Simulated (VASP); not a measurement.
Crystal: Cd3Fe.

```
CELL_PARAMETERS angstrom
0.00000 3.36205 3.36205
3.36205 0.00000 3.36205
3.36205 3.36205 0.00000
ATOMIC_POSITIONS crystal
Cd 0.25000 0.25000 0.25000
Cd 0.75000 0.75000 0.75000
Cd 0.50000 0.50000 0.50000
Fe 0.00000 0.00000 0.00000
```

```yaml
Program: VASP 6.6.1
Task: relaxation of cell and atoms
Functional: PBE
Potentials_or_basis: VASP PAW PBE potentials, release 64 (Cd, Fe)
Cutoff: 600 eV
k_mesh: 12 × 12 × 12
Occupations: gaussian, width 0.1 eV
Spin: no spin polarisation
```

At the start: pressure -3.4 GPa; volume 19.00 Å³/atom.

Question: How do energy, volume and symmetry change on relaxing?

Answer: Over 3 steps the energy falls by 8.9 meV/atom and the volume is 18.19 Å³/atom (-4.3 %); space group Fm-3m (No. 225, to 0.1 Å) before and after.

Step by step:
| step | energy change (eV) | largest force (eV/Å) | pressure (GPa) | volume (Å³) |
| --- | --- | --- | --- | --- |
| 1 | 0.0000 | 0.0000 | -3.37 | 76.01 |
| 2 | -0.0310 | 0.0000 | 1.32 | 71.70 |
| 3 | -0.0354 | 0.0000 | 0.03 | 72.77 |

Final structure:
```xyz
4
Lattice="0.0000 3.3136 3.3136 3.3136 0.0000 3.3136 3.3136 3.3136 0.0000" Properties=species:S:1:pos:R:3 pbc="T T T"
Cd    1.6568    1.6568    1.6568
Cd    4.9705    4.9705    4.9705
Cd    3.3136    3.3136    3.3136
Fe    0.0000    0.0000    0.0000
```

Caveat: the run has no spin polarisation.

Cost: the PBE cell relaxation behind this (4 atoms in its input) needed 11 min of wall time on one MPI rank of Intel Xeon 8259CL. Command: `mpirun -np 1 vasp_std > vasp.out`. The host was shared with other jobs, which can slow a run.
